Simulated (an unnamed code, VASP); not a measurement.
Given: the input of a run of VASP 6.6.1 on La.

File INCAR:

```
ALGO = Fast ; EDIFF = 1E-7
EDIFFG = -0.01 ; ENCUT = 600
GGA = PE ; IBRION = 2
ISIF = 3 ; ISMEAR = -1
LASPH = T ; LCHARG = F
LREAL = F ; LWAVE = F
NELM = 80 ; NSW = 60
PREC = Accurate ; SIGMA = 0.05
```

Contents of KPOINTS:

```
k-points
0
Gamma
  8 8 3
```

The input POSCAR:

```
La
1.0
    3.7700000000      0.0000000000      0.0000000000
   -1.8850000000      3.2649157723      0.0000000000
    0.0000000000      0.0000000000     12.1590000000
La
4
Direct
    0.6666666667      0.3333333333      0.2500000000
    0.3333333333      0.6666666667      0.7500000000
    0.0000000000      0.0000000000      0.5000000000
    0.0000000000      0.0000000000      0.0000000000
```

Potentials or basis: VASP PAW PBE potentials, release 64 (La).

Command:

```console
$ cat potpaw_PBE.64/La/POTCAR > POTCAR
$ mpirun -np 1 vasp_std > vasp.out
```

Translate it to the unnamed code. Potentials there: unnamed-code PAW.

As run (the cutoff follows the program's own potentials):

input.yaml

```yaml
crystal:
  lattice:
    - [3.77, 0.0, 0.0]
    - [-1.885, 3.2649157723, 0.0]
    - [0.0, 0.0, 12.159]
  atoms:
    - { symbol: La, position: [0.6666666667, 0.3333333333, 0.25] }
    - { symbol: La, position: [0.3333333333, 0.6666666667, 0.75] }
    - { symbol: La, position: [0.0, 0.0, 0.5] }
    - { symbol: La, position: [0.0, 0.0, 0.0] }
hamiltonian:
  xc: pbe
  pseudopotentials: { kind: paw }
kpoints:
  mp_grid: { grid: [8, 8, 3] }
scf:
  occupations: { method: fermi_dirac, width: 0.05 }
output:
  forces: true
  stress: true
  eigenvalues: true
relax:
  f_tol: 0.01
  max_steps: 40
  cell: { stress_tol: 0.05 }
```

Potentials or basis: unnamed-code PAW.

Command:

```bash
$ dft run input.yaml --threads 2 --pin off --max-ram 5632MiB --backend cpu --events-out ev --progress --plain --runs-dir out
```

Both were run:

|  | VASP | unnamed code | unnamed code less VASP |
| --- | --- | --- | --- |
| gap on the k mesh at the Fermi level, each at its own relaxed structure (eV) | none | none | - |
| relaxed volume (Å³/atom) | 37.23 | 37.09 | -0.134 |
| relaxed length of the cell vector where the two differ most in proportion (Å) | 12.134 | 12.113 | -0.0210 |

A gap of «none» marks a metal or a gap that the smearing closes.

Neither program's run includes spin-orbit coupling. Noted on the unnamed code's run: the plane-wave basis is chosen anew once the cell has moved, so the energies of steps on either side of that aren't comparable.

Run times:

- unnamed code: 12 s of wall time on 2 threads of an Arm Neoverse V2, started by `dft run input.yaml --threads 2 --pin off --max-ram 5632MiB --backend cpu --events-out ev --progress --plain --runs-dir out`.

Each time is that of a single run on a host shared with other jobs, which can slow it. The unnamed code's time covers its whole relaxation, of 4 steps. The unnamed code was a development build.
